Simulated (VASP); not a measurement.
## TlBi: single point with LDA

The system is TlBi.

```
Tl Bi
1.0
     4.42434    0.00000    0.00000
     0.00000    4.42434    0.00000
     0.00000    0.00000    4.42434
Tl Bi
1 1
Direct
  0.00000 0.00000 0.00000
  0.50000 0.50000 0.50000
```

| Quantity | Value |
| --- | --- |
| Program | VASP 6.6.1 |
| Task | single point |
| Functional | LDA |
| Potentials or basis | VASP PAW LDA potentials, release 64 (Tl_d, Bi_d) |
| Cutoff | 500 eV |
| k mesh | 4 × 4 × 4 |
| Occupations | gaussian, width 0.05 eV |
| Spin | no spin polarisation |
| Dipole correction | no |
| Further INCAR settings | ALGO = Normal; EDIFF = 1e-06; NBANDS = 21 |

The pressure is -7.5 GPa. The band gap on the k mesh is zero (bands 14 and 15 overlap by 1.93 eV).

Levels at points of the mesh, in eV from the Fermi level:
```tsv
k point	band 11	band 12	band 13	band 14	band 15	band 16	band 17	band 18
(0.00, 0.00, 0.00)	-10.65	-5.17	-0.07	-0.07	-0.07	4.84	4.84	5.60
(0.50, 0.00, 0.00)	-10.19	-6.08	0.32	0.99	0.99	1.03	3.44	3.44
(0.50, 0.50, 0.00)	-9.76	-5.16	-2.36	-2.36	1.30	4.29	4.37	4.37
(0.50, 0.50, 0.50)	-9.68	-4.63	-0.93	-0.93	-0.93	0.73	0.73	0.73
```

It used 7.8 s of CPU time on 1 thread of Intel(R) Xeon(R) Processor (Emerald Rapids), with other jobs on the host.

Caveat: the cell stands under tension; spin-orbit coupling is left out, which moves the levels of the heavy elements.
